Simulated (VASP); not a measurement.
A run of VASP 6.6.1 is set up as follows.

File INCAR:

```
ALGO = Normal ; DIPOL = 0.5 0.5 0.465
EDIFF = 1E-6 ; ENCUT = 650
GGA = PS ; GGA_COMPAT = F
IDIPOL = 3 ; ISIF = 2
ISMEAR = -1 ; LASPH = T
LCHARG = F ; LDIPOL = T
LREAL = F ; LWAVE = F
NBANDS = 22 ; NELM = 120
NELMDL = -8 ; PREC = Accurate
SIGMA = 0.1
```

KPOINTS

```
k-points
0
Gamma
  7 7 1
```

POSCAR

```
LiTi2H2
1.0
    2.9552780000      0.0000000000      0.0000000000
   -1.4776390000      2.5593458232      0.0000000000
    0.0000000000      0.0000000000     18.6194615740
Ti H Li
2 2 1
Direct
    0.0000000000      0.0000000000      0.3115020258
    0.6666666667      0.3333333333      0.4410962342
    0.3333333333      0.6666666667      0.3762991300
    0.0000000000      0.0000000000      0.5058933384
    0.0000000000      0.0000000000      0.6884979742
```

Potentials or basis: VASP PAW PBE potentials, release 64 (Ti_sv, H, Li_sv).

Run with:

```bash
$ cat potpaw_PBE.64/Ti_sv/POTCAR potpaw_PBE.64/H/POTCAR potpaw_PBE.64/Li_sv/POTCAR > POTCAR
$ mpirun -np 1 vasp_std > vasp.out
```

Task: Estimate the band gap on the k mesh.

Result: Zero (an odd number of electrons rules out a gap without spin polarisation).

Task: What does it give for the largest force?

Result: 0.777 eV/Å.

Forces on the atoms (eV/Å):
```
Ti   0.000  0.000  0.230
Ti   0.000  0.000  0.477
H    0.000  0.000  0.192
H    0.000  0.000 -0.777
Li   0.000  0.000 -0.121
```

Caveat: the PAW data sets were made with another functional, which shifts forces and pressure a little.

The PBEsol single point behind this (5 atoms in its input) took 76 s on one MPI rank of Intel Xeon 8481C. The host was shared with other jobs, which can slow a run.
